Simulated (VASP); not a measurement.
Runs of VASP 6.6.1 on Tm3BF. The structure is that of space group P6/mmm (No. 191), or close to it. The cells are those of the table. 

| task | level | cell | k mesh | gap on the mesh (eV) | pressure (GPa) | relaxed volume (Å³/atom) |
| --- | --- | --- | --- | --- | --- | --- |
| single point | PBE+D3(BJ) | a = 6.072, b = 6.072, c = 3.392 Å, angles 90.0, 90.0, 120.0°, 5 atoms | 6 × 6 × 12 | none | (a) | - |
| relaxation of cell and atoms | PBE | relaxed from a = 6.065, b = 6.065, c = 3.381 Å, angles 90.0, 90.0, 120.0°, 5 atoms | 6 × 6 × 12 | none | 0.0 | 21.78 |
| relaxation of cell and atoms | PBE | relaxed from a = 6.065, b = 6.065, c = 3.381 Å, angles 90.0, 90.0, 120.0°, 5 atoms | 3 × 3 × 6 | none | 0.1 | 21.72 |
| single point | PBE | a = 6.072, b = 6.072, c = 3.392 Å, angles 90.0, 90.0, 120.0°, 5 atoms | 6 × 6 × 12 | none | 0.2 | - |
| single point | PBE | a = 6.065, b = 6.065, c = 3.381 Å, angles 90.0, 90.0, 120.0°, 5 atoms | 6 × 6 × 4 | none | 0.2 | - |

Alike in all rows: potentials or basis VASP PAW PBE potentials, release 64 (Tm_3, B, F), 4f in core; no spin polarisation; cutoff (eV) 600; smearing gaussian 0.1 eV.

Task: Estimate the missing entries.

Result: (a) -1.5.

Caveats: some runs use coarse meshes; spin-orbit coupling is left out, which moves the levels of the heavy elements; the 4f electrons are frozen in the core, so they carry no moment and show no levels; an odd number of electrons without spin polarisation forces a metal; a magnetic or distorted state may lie lower; the run has no spin polarisation; three body term missing (at least some runs).

A k mesh can miss the band edges, and the runs leave out spin-orbit coupling on Tm.

A gap of «none» marks levels without a gap at the run's occupations.

Wall time of the runs with 5 atoms in the input: PBE single point (2 runs), 54 s to 2.2 min each; PBE+D3(BJ) single point, 2.1 min; PBE cell relaxation (2 runs), 56 s to 4.9 min each. They ran on one MPI rank of Intel Xeon Platinum 8488C (Sapphire Rapids). Launch command: `mpirun -np 1 vasp_std > vasp.out`. The times give a sense of scale, and aren't a controlled comparison. The hosts were shared, so the times are rough.
